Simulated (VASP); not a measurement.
Runs of VASP 6.6.1 on CoCN. The structure is that of space group R3m (No. 160), or close to it. The cells are those of the table. 

| task | level | potentials or basis | cell | k mesh | cutoff (eV) | smearing | gap on the mesh (eV) | pressure (GPa) | largest force (eV/Å) |
| --- | --- | --- | --- | --- | --- | --- | --- | --- | --- |
| single point | PBE | VASP PAW PBE potentials, release 64 (Co, C, N) | a = 3.954 Å, angles 41.5°, 3 atoms | 5 × 1 × 2 | 600 | gaussian 0.1 eV | none | 4.0 | 0.75 |
| single point | PBE | VASP PAW PBE potentials, release 64 (Co, C, N) | a = 3.816 Å, angles 41.5°, 3 atoms | 6 × 6 × 6 | 600 | gaussian 0.1 eV | none | 36.9 | 2.47 |
| single point | PBE | VASP PAW PBE potentials, release 64 (Co, C, N) | a = 3.954 Å, angles 41.5°, 3 atoms | 6 × 6 × 6 | 600 | gaussian 0.1 eV | none | -0.8 | 0.14 |
| single point | PBE | VASP PAW PBE potentials, release 64 (Co, C, N) | a = 3.954 Å, angles 41.5°, 3 atoms | 6 × 6 × 6 | 600 | gaussian 0.029 eV | none | (b) | 0.17 |
| single point | LDA | VASP PAW LDA potentials, release 64 (Co, C, N) | a = 3.954 Å, angles 41.5°, 3 atoms | 4 × 5 × 1 | 600 | fermi-dirac 0.1 eV | none | (d) | 0.60 |
| single point | LDA | VASP PAW LDA potentials, release 64 (Co, C, N) | a = 3.954 Å, angles 41.5°, 3 atoms | 6 × 6 × 6 | 600 | gaussian 0.1 eV | none | -16.7 | 0.19 |
| electric field gradients | PBE | VASP PAW PBE potentials, release 64 (Co, C, N) | a = 3.954 Å, angles 41.5°, 3 atoms | 3 × 1 × 2 | 520 | gaussian 0.1 eV | none | 4.8 | 1.26 |
| single point | PBE | VASP PAW PBE potentials, release 64 (Co, C, N) | a = 3.954 Å, angles 41.5°, 3 atoms | 2 × 2 × 2 | 600 | gaussian 0.1 eV | none | 1.5 | 2.42 |
| single point | PBE | VASP PAW PBE potentials, release 64 (Co, C, N) | a = 3.954 Å, angles 41.5°, 3 atoms | 3 × 3 × 3 | 600 | gaussian 0.1 eV | none | (a) | 0.75 |
| single point | PBEsol | VASP PAW PBE potentials, release 64 (Co, C, N) | a = 3.954 Å, angles 41.5°, 3 atoms | 6 × 6 × 6 | 600 | gaussian 0.1 eV | none | -9.5 | (c) |

Alike in all rows: no spin polarisation.

Problem. Estimate the missing entries.

Solution. (a) 2.5; (b) -0.7; (c) 0.45; (d) -13.0.

Caveats: all runs use coarse meshes; the run has no spin polarisation; forces of over 1 eV/Å act on the atoms, so gaps and moduli don't describe the material at rest (some runs); the PAW data sets were made with another functional, which shifts forces and pressure a little (some runs).

A gap of «none» marks levels without a gap at the run's occupations.

Time and hardware: 10 timed runs behind this (inputs of 3 atoms) took 8.2 to 30 s of wall time each (median 16 s), on one MPI rank of Intel Xeon 6975P-C. Of these: LDA single point (2 runs), 9.8 to 22 s each; PBE single point (6 runs), 8.2 to 30 s each; PBEsol single point, 24 s. Launch command: `mpirun -np 1 vasp_std > vasp.out`. Each time covers all that its run computed. The hosts were shared, so the times are rough.
